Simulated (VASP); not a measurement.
Here is a VASP 6.6.1 calculation.

Contents of INCAR:

```
ALGO = Normal ; EDIFF = 1E-6
ENCUT = 520 ; GGA = PE
ISIF = 2 ; ISMEAR = -1
ISPIN = 2 ; LASPH = T
LCHARG = T ; LELF = T
LMAXMIX = 6 ; LORBIT = 11
LREAL = F ; LVHAR = T
LWAVE = F ; MAGMOM = 4
NBANDS = 20 ; NELM = 150
PREC = Accurate ; SIGMA = 0.08
```

Contents of KPOINTS:

```
k-points
0
Gamma
  12 12 12
```

POSCAR

```
Ho
1.0
   -2.0513260568      2.0513260568      2.0513260568
    2.0513260568     -2.0513260568      2.0513260568
    2.0513260568      2.0513260568     -2.0513260568
Ho
1
Direct
    0.0000000000      0.0000000000      0.0000000000
```

Potentials or basis: VASP PAW PBE potentials, release 64 (Ho).

The run is started by

```sh
$ cat potpaw_PBE.64/Ho/POTCAR > POTCAR
$ mpirun -np 1 vasp_std > vasp.out
```

Task: Predict the net moment.

Result: 3.68 μB per cell.

Task: Predict the pressure.

Result: 0.1 GPa.

Caveat: the magnetic or orbital state may not be the lowest. The state reached can hang on the start; a lower one may exist.

The PBE single point behind this took 6.6 min (wall time) on one MPI rank of AMD EPYC 7R13. The host was shared with other jobs.
